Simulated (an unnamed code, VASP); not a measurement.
## P in VASP and in the unnamed code

```xyz
12
Lattice="6.7373 0.0000 0.0000 -3.3686 5.8347 0.0000 0.0000 0.0000 5.1066" Properties=species:S:1:pos:R:3 pbc="T T T"
P    -1.8180    4.3297    4.4657
P     0.5280    2.0953    2.7635
P     1.2900    5.2443    1.0613
P     5.1867    1.5049    1.9124
P     2.8406    3.7393    0.2102
P     2.0786    0.5904    3.6146
P    -0.5280    2.0953    4.8965
P     1.8180    4.3297    3.1943
P    -1.2900    5.2443    1.4920
P     3.8967    3.7393    2.3431
P     1.5506    1.5049    0.6409
P     4.6587    0.5904    4.0454
```

Alike in both runs: functional PBE; k mesh 3 × 3 × 4; occupations gaussian, width 0.1 eV; no spin polarisation.

The unnamed code relaxed the structure, and its values are those at the end. VASP's run is a single point on that final structure, the one shown.

|  | VASP | unnamed code |
| --- | --- | --- |
| version | VASP 6.6.1 | unnamed code |
| potentials or method | VASP PAW PBE potentials, release 64 (P) | scalar-relativistic, plane waves, PAW |
| plane-wave cutoff (eV) | 520 | 420 |
| valence electrons in the cell | 60 | 60 |

|  | VASP | unnamed code | unnamed code less VASP |
| --- | --- | --- | --- |
| gap on the k mesh at the Fermi level (eV) | none | none | - |
| pressure (GPa) | -0.1 | 0.1 | +0.23 |
| rms of the force components (eV/Å) | 0.016 | 0.005 | -0.0111 |

A gap of «none» marks a metal or a gap that the smearing closes. With one functional, cell and mesh, what is left measures potentials, basis and numerics.

Cost of the runs:

|  | VASP | unnamed code |
| --- | --- | --- |
| wall time | not given | 118 s |
| run on | 1 core | 1 thread |
| processor | AMD EPYC 7R43 (Zen 3) | Arm Neoverse V2 |
| launch command | `mpirun -np 1 vasp_std > vasp.out` | `dft run input.yaml --threads 1 --pin off --max-ram 2560MiB --backend cpu --events-out ev --progress --plain --runs-dir out` |

Each time is that of a single run on a shared host, so it is rough. The unnamed code's time covers its whole relaxation, of 18 steps. The unnamed code was a development build. These times show the scale of the cost.
